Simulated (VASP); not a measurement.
# W (Im-3m) in VASP: further runs

Runs on W. Level: PBE. Tasks: relaxation of cell and atoms, single point.

All numbers are computed with VASP 6.6.1; they aren't measurements. Logs are shortened: lines on timing, memory, paths and dates and some standing lists are left out, and cuts for length are marked.

### 1 The cell of the first run

The structure is cubic, space group Im-3m (No. 229). Conventional cell: a = 3.221 Å, b = 3.221 Å, c = 3.221 Å, α = 90.00°, β = 90.00°, γ = 90.00°. W (site symmetry m-3m) has 14 W at 2.79 to 3.22 Å within 3.7 Å.

### 2 Relaxation of cell and atoms, PBE

The input, INCAR:

```
  PREC = Accurate
  ENCUT = 600
  EDIFF = 1E-7
  ISMEAR = -1
  SIGMA = 0.08
  LREAL = False
  LASPH = True
  NELM = 80
  ALGO = Normal
  ISIF = 3
  LWAVE = False
  LCHARG = False
  GGA = PE
  IBRION = 2
  NSW = 100
  EDIFFG = -0.005
```

The input, KPOINTS:

```
Automatic mesh
0
Gamma
  14 14 14
```

The input, POSCAR:

```
W
1.0
   -1.6102605904      1.6102605904      1.6102605904
    1.6102605904     -1.6102605904      1.6102605904
    1.6102605904      1.6102605904     -1.6102605904
W
1
Direct
    0.0000000000      0.0000000000      0.0000000000
```

Potentials or basis: VASP PAW PBE potentials, release 64 (W_sv).

The run is started by

```sh
cat potpaw_PBE.64/W_sv/POTCAR > POTCAR
mpirun -np 1 vasp_std > vasp.out
```

OUTCAR:

```text
PREC = Accurate
   ENCUT = 600
   EDIFF = 1E-7
   ISMEAR = -1
   LREAL = False
   LASPH = True
   NELM = 80
   ISIF = 3
   GGA = PE
   IBRION = 2
   NSW = 100
   EDIFFG = -0.005

 ion  position               nearest neighbor table
   1  0.000  0.000  0.000-

  LATTYP: Found a body centered cubic cell.
 ALAT       =     3.2205211808

  Lattice vectors:

 A1 = (  -1.6102605904,   1.6102605904,   1.6102605904)
 A2 = (   1.6102605904,  -1.6102605904,   1.6102605904)
 A3 = (   1.6102605904,   1.6102605904,  -1.6102605904)

Analysis of symmetry for initial positions (statically):
=====================================================================
 Subroutine PRICEL returns:
 Original cell was already a primitive cell.

 Routine SETGRP: Setting up the symmetry group for a
 body centered cubic supercell.

 Subroutine GETGRP returns: Found 48 space group operations
 (whereof 48 operations were pure point group operations)
 out of a pool of 48 trial point group operations.

The static configuration has the point symmetry O_h .

Analysis of symmetry for dynamics (positions and initial velocities):
=====================================================================
 Subroutine PRICEL returns:
 Original cell was already a primitive cell.

 Routine SETGRP: Setting up the symmetry group for a
 body centered cubic supercell.

 Subroutine GETGRP returns: Found 48 space group operations
 (whereof 48 operations were pure point group operations)
 out of a pool of 48 trial point group operations.

The dynamic configuration has the point symmetry O_h .

 Subroutine INISYM returns: Found 48 space group operations
 (whereof 48 operations are pure point group operations),
 and found     1 'primitive' translations

----------------------------------------------------------------------------------------

                                     Primitive cell

  volume of cell :      16.7012

  direct lattice vectors                    reciprocal lattice vectors
    -1.610260590  1.610260590  1.610260590     0.000000000  0.310508748  0.310508748
     1.610260590 -1.610260590  1.610260590     0.310508748  0.000000000  0.310508748
     1.610260590  1.610260590 -1.610260590     0.310508748  0.310508748  0.000000000

  length of vectors
     2.789053156  2.789053156  2.789053156     0.439125683  0.439125683  0.439125683

  position of ions in fractional coordinates (direct lattice)
     0.000000000  0.000000000  0.000000000

  ion indices of the primitive-cell ions
   primitive index   ion index
                 1           1

----------------------------------------------------------------------------------------

 KPOINTS: Automatic mesh

Automatic generation of k-mesh.
 Grid dimensions read from file:
 generate k-points for:   14   14   14

 Generating k-lattice:

  Cartesian coordinates                     Fractional coordinates (reciprocal lattice)
     0.000000000  0.022179196  0.022179196     0.071428571  0.000000000  0.000000000
     0.022179196  0.000000000  0.022179196     0.000000000  0.071428571  0.000000000
     0.022179196  0.022179196  0.000000000     0.000000000  0.000000000  0.071428571

  Length of vectors
     0.031366120  0.031366120  0.031366120

  Shift w.r.t. Gamma in fractional coordinates (k-lattice)
     0.000000000  0.000000000  0.000000000

 Subroutine IBZKPT returns following result:
 ===========================================

 Found    104 irreducible k-points:

 Following reciprocal coordinates:
            Coordinates               Weight
  0.000000  0.000000  0.000000      1.000000
  0.071429  0.000000  0.000000     12.000000
  0.142857  0.000000  0.000000     12.000000
  0.214286  0.000000  0.000000     12.000000
  0.285714  0.000000  0.000000     12.000000
  0.357143  0.000000  0.000000     12.000000
[... 16 lines left out ...]
  0.285714  0.285714  0.000000     24.000000
  0.357143  0.285714 -0.000000     24.000000
 [... further k-points ...]
   k-points           NKPTS =    104   k-points in BZ     NKDIM =    104   number of bands    NBANDS=     11
   number of dos      NEDOS =    301   number of ions     NIONS =      1
   total plane-waves  NPLWV =  13824
   dimension x,y,z NGX =    24 NGY =   24 NGZ =   24
   dimension x,y,z NGXF=    48 NGYF=   48 NGZF=   48
   ions per type =               1
   NGX,Y,Z   is equivalent  to a cutoff of  14.31, 14.31, 14.31 a.u.
   NGXF,Y,Z  is equivalent  to a cutoff of  28.61, 28.61, 28.61 a.u.
 SYSTEM =  unknown system
   PREC   = accura    normal or accurate (medium, high low for compatibility)
   ISTART =      0    job   : 0-new  1-cont  2-samecut
   ICHARG =      2    charge: 1-file 2-atom 10-const
   ISPIN  =      1    spin polarized calculation?
   LNONCOLLINEAR =      F non collinear calculations
   LSORBIT =      F    spin-orbit coupling
   LASPH  =      T    aspherical Exc in radial PAW
   ENCUT  =  600.0 eV  44.10 Ry    6.64 a.u.   5.57  5.57  5.57*2*pi/ulx,y,z
   NELM   =     80;   NELMIN=  2; NELMDL= -5     # of ELM steps
   EDIFF  = 0.1E-06   stopping-criterion for ELM
   LREAL  =      F    real-space projection
   EDIFFG = -.5E-02   stopping-criterion for IOM
   NSW    =    100    number of steps for IOM
   IBRION =      2    ionic relax: 0-MD 1-quasi-New 2-CG
   NFREE  =      1    steps in history (QN), initial steepest desc. (CG)
   ISIF   =      3    stress and relaxation
   ISYM   =      2    0-nonsym 1-usesym 2-fastsym
   POTIM  = 0.5000    time-step for ionic-motion
   TEBEG  =    0.0;   TEEND  =   0.0 temperature during run
   PSTRESS=    0.0 pullay stress
   NELECT =      14.0000    total number of electrons
   NUPDOWN=      -1.0000    fix difference up-down
   EMIN   =  10.00;   EMAX   =-10.00  energy-range for DOS
   EFERMI =   0.00;   METHOD = LEGACY
   ISMEAR =    -1;   SIGMA  =   0.08  broadening in eV -4-tet -1-fermi 0-gaus
   EFERMI_NEDOS =   21; number of points for ismear=-14 and -15
   IALGO  =     38    algorithm
   IMIX   =      4    mixing-type and parameters
     AMIX     =   0.40;   BMIX     =  1.00
     AMIX_MAG =   1.60;   BMIX_MAG =  1.00
  volume/ion in A,a.u.               =      16.70       112.71
  Fermi-wavevector in a.u.,A,eV,Ry     =   1.543600  2.916980 32.418601  2.382700
  Thomas-Fermi vector in A             =   2.649240
   LORBIT       =      0    0 simple, 1 ext, 2 COOP (PROOUT), +10 PAW based schemes
   GGA     = PE    functional components
   LHFCALC =     F    Hartree Fock is set to
   AEXX    =    0.0000 exact exchange contribution
   IVDW    =     0    specifies the selected vdW correction
   LEPSILON=     F    determine dielectric tensor
   LRPA    =     F    only Hartree local field effects (RPA)
 conjugate gradient relaxation of ions
 non-spin polarized calculation
  energy-cutoff  :      600.00
  volume of cell :       16.70
 maximum number of plane-waves:       586
 NGX is ok and might be reduce to    24
   NGX = 11   NGY = 11   NGZ = 11

--------------------------------------- Ionic step        1  -------------------------------------------

 number of electron      13.9999999 magnetization

 Free energy of the ion-electron system (eV)
  ---------------------------------------------------
  ext. energy  EPLUGINS =         0.00000000
  ---------------------------------------------------
  free energy    TOTEN  =       -12.93921902 eV

  energy without entropy =      -12.92721593  energy(sigma->0) =      -12.93321747

------------------------ aborting loop because EDIFF is reached ----------------------------------------

  FORCE on cell =-STRESS in cart. coord.  units (eV):
  Direction    XX          YY          ZZ          XY          YZ          ZX
  --------------------------------------------------------------------------------------
  -------------------------------------------------------------------------------------
  Total       -0.9459447     -0.9459447     -0.9459447     -0.0000000      0.0000000      0.0000000
  in kB      -90.7460773    -90.7460773    -90.7460773     -0.0000000      0.0000000      0.0000000
  external PRESSURE =     -90.7460773 kB  Pullay stress =       0.0000000 kB
[... 195 lines left out ...]
  energy  without entropy=      -12.9417696958  energy(sigma->0) =      -12.94811539

--------------------------------------- Ionic step        7  -------------------------------------------

 number of electron      14.0000002 magnetization

 Free energy of the ion-electron system (eV)
  ---------------------------------------------------
  ext. energy  EPLUGINS =         0.00000000
  ---------------------------------------------------
  free energy    TOTEN  =       -12.95448618 eV

  energy without entropy =      -12.94176162  energy(sigma->0) =      -12.94812390

 E-fermi :  11.2173     XC(G=0): -13.5273

 val. band max:       11.1642740448   @ k =   0.5000   0.5000   0.2143
 cond. band min:      11.2398909130   @ k =  -0.4286   0.5000   0.2857
 fundamental gap:      0.0756168683
 Fermi energy:        11.2173009149

 k-point     1 :       0.0000    0.0000    0.0000
  band No.  band energies     occupation
      1     -63.0675      2.00000
      2     -26.6578      2.00000
      3     -26.6578      2.00000
      4     -26.6578      2.00000
      5       1.6278      2.00000
      6       9.9516      2.00000
      7       9.9516      2.00000
      8       9.9516      2.00000
      9      13.3615      0.00000
     10      13.3615      0.00000
     11      25.6232      0.00000
[... 309 lines left out ...]
 k-point    24 :       0.3571    0.2857   -0.0000
  band No.  band energies     occupation
      1     -62.9305      2.00000
      2     -27.5825      2.00000
      3     -27.3991      2.00000
      4     -26.8088      2.00000
      5       6.8001      2.00000
      6       8.2062      2.00000
      7       8.8855      2.00000
      8      13.5746      0.00000
      9      14.1520      0.00000
     10      19.2748      0.00000
     11      21.1151      0.00000

 [... further k-points ...]
[... 5 lines left out ...]
  --------------------------------------------------------------------------------------
  -------------------------------------------------------------------------------------
  Total        0.0012984      0.0012984      0.0012984      0.0000000     -0.0000000      0.0000000
  in kB        0.1285932      0.1285932      0.1285932      0.0000000     -0.0000000      0.0000000
  external PRESSURE =       0.1285932 kB  Pullay stress =       0.0000000 kB
[... 16 lines left out ...]
  FREE ENERGIE OF THE ION-ELECTRON SYSTEM (eV)
  ---------------------------------------------------
  free  energy   TOTEN  =       -12.9544861777 eV

  energy  without entropy=      -12.9417616206  energy(sigma->0) =      -12.94812390

 reached required accuracy - stopping structural energy minimisation
```

Wall time 33 s (1 thread of Intel Xeon 6975P-C (Granite Rapids), shared host); peak memory 0.16 GiB.

Results:

```yaml
Free_energy: -12.9545 eV
Relaxed_volume: 16.18 Å³/atom
Relaxed_cell: a = 2.760 Å, b = 2.760 Å, c = 2.760 Å, α = 109.47°, β = 109.47°, γ = 109.47°
Space_group_after_relaxing_to_0.05_Å: Im-3m (No. 229)
Energy_gained_by_relaxing: 15.3 meV/atom
Ionic_steps: 7
Pressure_after_relaxing: 0.0 GPa
Band_gap_on_the_k_mesh: zero (band 7 reaches 16.17 eV, above the bottom of band 8 at 9.95 eV)
```

Step by step:
```csv
step,energy change (eV),largest force (eV/Å),pressure (GPa),volume (Å³)
1,0.0000,0.0000,-9.07,16.70
2,0.1783,0.0000,40.97,14.52
3,-0.0152,0.0000,-0.44,16.20
4,-0.0153,0.0000,-0.05,16.18
5,-0.0153,0.0000,0.14,16.17
6,-0.0152,0.0000,-0.37,16.20
7,-0.0153,0.0000,0.01,16.18
```

Final structure:
```yaml
crystal:
  lattice:
    - [-1.59323, 1.59323, 1.59323]
    - [1.59323, -1.59323, 1.59323]
    - [1.59323, 1.59323, -1.59323]
  atoms:
    - { symbol: W, position: [0.00000, 0.00000, 0.00000] }
```

Levels at points of the mesh, in eV from the Fermi level:
```
           k point  band 5  band 6  band 7  band 8  band 9  band 10
(0.00, 0.00, 0.00)   -9.59   -1.27   -1.27   -1.27    2.14     2.14
(0.50, 0.00, 0.00)   -6.21   -3.54    0.54    2.03    2.98     5.90
(0.50, 0.50, 0.50)   -5.74   -5.74    4.95    4.95    4.95     8.02
```

Caveat: spin-orbit coupling is left out, which moves the levels of the heavy elements.

### 3 Single point, PBE (volume scaled by 0.96)

The input, INCAR:

```
PREC = Accurate
ENCUT = 520
EDIFF = 1E-7
ISMEAR = -1
SIGMA = 0.08
LREAL = F
LASPH = T
NELM = 80
ALGO = Normal
ISIF = 2
LWAVE = F
LCHARG = T
GGA = PE
LELF = T
LVHAR = T
NBANDS = 13
```

KPOINTS is that of step 2.

The input, POSCAR:

```
W
1.0
   -1.5707514358      1.5707514358      1.5707514358
    1.5707514358     -1.5707514358      1.5707514358
    1.5707514358      1.5707514358     -1.5707514358
W
1
Direct
    0.0000000000      0.0000000000      0.0000000000
```

Potentials or basis: VASP PAW PBE potentials, release 64 (W_sv).

The run is started by

```sh
cat potpaw_PBE.64/W_sv/POTCAR > POTCAR
mpirun -np 1 vasp_std > vasp.out
```

Wall time 11 s (1 thread of Intel Xeon Platinum 8488C (Sapphire Rapids), shared host); peak memory 0.14 GiB.

Results (log left out):

```yaml
Free_energy: -12.9253 eV
Pressure: 14.1 GPa
Band_gap_on_the_k_mesh: zero (band 7 reaches 17.10 eV, above the bottom of band 8 at 10.50 eV)
```

Levels at points of the mesh, in eV from the Fermi level:
| k point | band 3 | band 4 | band 5 | band 6 | band 7 | band 8 | band 9 | band 10 | band 11 | band 12 |
| --- | --- | --- | --- | --- | --- | --- | --- | --- | --- | --- |
| (0.00, 0.00, 0.00) | -37.78 | -37.78 | -9.85 | -1.36 | -1.36 | -1.36 | 2.22 | 2.22 | 14.47 | 14.47 |
| (0.50, 0.00, 0.00) | -38.23 | -37.79 | -6.52 | -3.77 | 0.66 | 2.13 | 3.14 | 6.26 | 11.36 | 11.45 |
| (0.50, 0.50, 0.50) | -38.75 | -38.75 | -6.11 | -6.11 | 5.23 | 5.23 | 5.23 | 8.34 | 8.34 | 8.34 |

Caveat: the cell differs from its parent crystal (volume scaled by 0.96); spin-orbit coupling is left out, which moves the levels of the heavy elements.

### 4 Single point, PBE (volume scaled by 0.98)

The input, INCAR:

```
PREC = Accurate ; ENCUT = 520
EDIFF = 1E-7 ; ISMEAR = -1
SIGMA = 0.08 ; LREAL = F
LASPH = T ; NELM = 80
ALGO = Normal ; ISIF = 2
LWAVE = F ; LCHARG = F
GGA = PE ; NBANDS = 13
```

KPOINTS is that of step 3.

The input, POSCAR:

```
W
1.0
   -1.5815845467      1.5815845467      1.5815845467
    1.5815845467     -1.5815845467      1.5815845467
    1.5815845467      1.5815845467     -1.5815845467
W
1
Direct
    0.0000000000      0.0000000000      0.0000000000
```

Potentials or basis: VASP PAW PBE potentials, release 64 (W_sv).

The run is started by

```sh
cat potpaw_PBE.64/W_sv/POTCAR > POTCAR
mpirun -np 1 vasp_std > vasp.out
```

OUTCAR:

```text
PREC = Accurate
   ENCUT = 520
   EDIFF = 1E-7
   ISMEAR = -1
   LREAL = F
   LASPH = T
   NELM = 80
   ISIF = 2
   GGA = PE

 ion  position               nearest neighbor table
   1  0.000  0.000  0.000-

  LATTYP: Found a body centered cubic cell.
 ALAT       =     3.1631690934

  Lattice vectors:

 A1 = (  -1.5815845467,   1.5815845467,   1.5815845467)
 A2 = (   1.5815845467,  -1.5815845467,   1.5815845467)
 A3 = (   1.5815845467,   1.5815845467,  -1.5815845467)

[... 551 lines left out ...]
      4     -26.4406      2.00000
      5       7.0086      2.00000
      6       8.4597      2.00000
      7       9.1697      2.00000
      8      13.9621      0.00000
      9      14.5622      0.00000
     10      19.8356      0.00000
     11      21.7053      0.00000
     12      23.7569      0.00000
     13      28.6212      0.00000

 [... further k-points ...]
[... 5 lines left out ...]
  --------------------------------------------------------------------------------------
  -------------------------------------------------------------------------------------
  Total        0.6856793      0.6856793      0.6856793      0.0000000      0.0000000      0.0000000
  in kB       69.4215667     69.4215667     69.4215667      0.0000000      0.0000000      0.0000000
  external PRESSURE =      69.4215667 kB  Pullay stress =       0.0000000 kB

 VOLUME and BASIS-vectors are now :
 -----------------------------------------------------------------------------
  energy-cutoff  :      520.00
  volume of cell :       15.82
      direct lattice vectors                 reciprocal lattice vectors
    -1.581584547  1.581584547  1.581584547     0.000000000  0.316138648  0.316138648
     1.581584547 -1.581584547  1.581584547     0.316138648  0.000000000  0.316138648
     1.581584547  1.581584547 -1.581584547     0.316138648  0.316138648  0.000000000

 POSITION                                       TOTAL-FORCE (eV/Angst)
 -----------------------------------------------------------------------------------
      0.00000      0.00000      0.00000         0.000000     -0.000000      0.000000
 -----------------------------------------------------------------------------------
    total drift:                                0.000000     -0.000000      0.000000

  FREE ENERGIE OF THE ION-ELECTRON SYSTEM (eV)
  ---------------------------------------------------
  free  energy   TOTEN  =       -12.9465467100 eV

  energy  without entropy=      -12.9332408572  energy(sigma->0) =      -12.93989378
```

Run time: 11 s. Hardware: 1 thread of Intel Xeon Platinum 8488C (Sapphire Rapids), shared host; peak memory 0.14 GiB.

Results:

```yaml
Free_energy: -12.9465 eV
Pressure: 6.9 GPa
Band_gap_on_the_k_mesh: zero (band 7 reaches 16.64 eV, above the bottom of band 8 at 10.23 eV)
```

Levels at points of the mesh, in eV from the Fermi level:
```csv
k point,band 3,band 4,band 5,band 6,band 7,band 8,band 9,band 10,band 11,band 12
"(0.00, 0.00, 0.00)",-37.83,-37.83,-9.73,-1.31,-1.31,-1.31,2.18,2.18,14.44,14.44
"(0.50, 0.00, 0.00)",-38.25,-37.83,-6.37,-3.66,0.60,2.08,3.06,6.08,11.03,11.41
"(0.50, 0.50, 0.50)",-38.73,-38.73,-5.93,-5.93,5.10,5.10,5.10,8.18,8.18,8.18
```

Caveat: the cell differs from its parent crystal (volume scaled by 0.98); spin-orbit coupling is left out, which moves the levels of the heavy elements.

### 5 The runs side by side

| task | cell | cutoff (eV) | gap on the mesh (eV) | pressure (GPa) |
| --- | --- | --- | --- | --- |
| relaxation of cell and atoms | relaxed from a = 2.789 Å, angles 109.5°, 1 atom | 600 | none | 0.0 |
| single point | a = 2.721 Å, angles 109.5°, 1 atom | 520 | none | 14.1 |
| single point | a = 2.739 Å, angles 109.5°, 1 atom | 520 | none | 6.9 |

Alike in all rows: level PBE; potentials or basis VASP PAW PBE potentials, release 64 (W_sv); no spin polarisation; k mesh 14 × 14 × 14; smearing fermi-dirac 0.08 eV.

Caveats: spin-orbit coupling is left out, which moves the levels of the heavy elements.

Absolute energies hang on the potentials; compare differences alone.
